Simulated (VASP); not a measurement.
The system is NbSe2I.

```xyz
4
Lattice="4.7087 0.0000 0.0000 -2.3544 4.0779 0.0000 0.0000 0.0000 6.8863" Properties=species:S:1:pos:R:3 pbc="T T T"
Nb    2.3544    1.3593    0.0000
Se    0.0000    2.7186    3.4431
Se    0.0000    0.0000    3.4431
I     0.0000    2.7186    0.0000
```

The cell was generated, and may not be a known phase.

```yaml
Program: VASP 6.6.1
Task: relaxation of cell and atoms
Functional: PBE
Potentials_or_basis: VASP PAW PBE potentials, release 64 (Nb_sv, Se, I)
Cutoff: 500 eV
k_mesh: 4 × 4 × 2
Occupations: gaussian, width 0.15 eV
Spin: no spin polarisation
```

At the start: pressure -2.1 GPa; volume 33.06 Å³/atom.

Where does the relaxation end?

Over 3 steps the energy falls by 11.3 meV/atom and the volume is 31.79 Å³/atom (-3.8 %); space group P-6m2 (No. 187, to 0.1 Å) before and after.

The path:
| step | energy change (eV) | largest force (eV/Å) | pressure (GPa) | volume (Å³) |
| --- | --- | --- | --- | --- |
| 1 | 0.0000 | 0.0000 | -2.07 | 132.23 |
| 2 | -0.0278 | 0.0000 | 1.43 | 124.19 |
| 3 | -0.0452 | 0.0000 | -0.03 | 127.15 |

Final structure:
```
CELL_PARAMETERS angstrom
4.62355 0.00000 0.00000
-2.31177 4.00411 0.00000
0.00000 0.00000 6.86798
ATOMIC_POSITIONS crystal
Nb 0.66667 0.33333 0.00000
Se 0.33333 0.66667 0.50000
Se 0.00000 0.00000 0.50000
I 0.33333 0.66667 0.00000
```

Caveat: the k points lie up to 0.46 Å⁻¹ apart in the final cell; this functional lacks dispersion, which binds layers or chains, so the pressure and a relaxed spacing across them are unreliable.

Time and hardware: the PBE cell relaxation behind this (4 atoms in its input) took 96 s (wall time) on one MPI rank of Intel Xeon 8481C. Launch command: `mpirun -np 1 vasp_std > vasp.out`. The host was shared, so the time is rough.
